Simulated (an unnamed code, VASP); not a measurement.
# PdI in VASP and in the unnamed code

```
CELL_PARAMETERS angstrom
3.45500 0.00000 0.00000
0.00000 3.45500 0.00000
0.00000 0.00000 3.45500
ATOMIC_POSITIONS crystal
Pd 0.00000 0.00000 0.00000
I 0.50000 0.50000 0.50000
```

Alike in both runs: task single point; functional PBE; k mesh 12 × 12 × 12; occupations fermi-dirac, width 0.05 eV; no spin polarisation; Hubbard terms Pd d U = 4.0 eV.

|  | VASP | unnamed code |
| --- | --- | --- |
| version | VASP 6.6.1 | unnamed code |
| potentials or method | VASP PAW PBE potentials, release 64 (Pd, I) | scalar-relativistic |
| plane-wave cutoff (eV) | 500 | 1116 |
| valence electrons in the cell | 17 | 25 |

The unnamed code gave:

| Quantity | Value |
| --- | --- |
| gap on the k mesh at the Fermi level (eV) | none |
| pressure (GPa) | 8.6 |

Q: Which values does VASP return?

A: gap on the k mesh at the Fermi level (eV): none; pressure (GPa): 6.1.

The programs project onto different local orbitals, so the same U acts differently, and such runs can settle in different states. A gap of «none» marks a metal or a gap that the smearing closes. VASP's potentials hold 17 valence electrons a cell and the unnamed code's 25, so a difference there can come from the potentials and not from the codes. The unnamed code's warnings: filled band counts differ across k points.

Neither program's run includes spin-orbit coupling.

Cost of the runs:

- unnamed code: 13 s of wall time on 1 thread of an Arm Neoverse V2, started by `dft run input.yaml --threads 1 --pin off --max-ram 2048MiB --backend cpu --events-out ev --progress --plain --runs-dir out`.

Each run was timed once on a shared host, so it is rough. A time includes anything else that the run computed. The unnamed code was a development build. These times show the scale of the cost.
